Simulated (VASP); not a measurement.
Crystal: PtSe2.

```
Pt Se
1.0
     3.72865    0.00000    0.00000
    -1.86433    3.22911    0.00000
     0.00000    0.00000    5.27716
Pt Se
1 2
Direct
  0.00000 0.00000 0.00000
  0.33333 0.66667 0.24622
  0.66667 0.33333 0.75378
```

Base run:

```yaml
Program: VASP 6.6.1
Functional: PBE
Potentials_or_basis: VASP PAW PBE potentials, release 64 (Pt, Se)
Cutoff: 500 eV
k_mesh: 6 × 6 × 4
Occupations: fermi-dirac, width 0.02 eV
Spin: no spin polarisation
```

Its results: band gap on the k mesh zero (bands 11 and 12 overlap by 0.15 eV); pressure 3.8 GPa; largest force 0.172 eV/Å.

Question: The run is repeated on the same cell with these changes: functional from PBE to r2SCAN; cutoff from 500 eV to 550 eV. What comes out?

Answer: Band gap on the k mesh zero (bands 11 and 12 overlap by 0.02 eV); pressure 1.4 GPa; largest force 0.009 eV/Å.

Caveats: spin-orbit coupling is left out, which moves the levels of the heavy elements; the cell stands under pressure (at least some runs); the PAW data sets were made with another functional, which shifts forces and pressure a little (at least some runs).

Wall-clock times with 3 atoms in the input: PBE single point, 31 s; r2SCAN single point, 2.5 min. They ran on one MPI rank of Intel Xeon 8481C. Launch command: `mpirun -np 1 vasp_std > vasp.out`. The times give a sense of scale, and aren't a controlled comparison. The hosts were shared, so the times are rough.
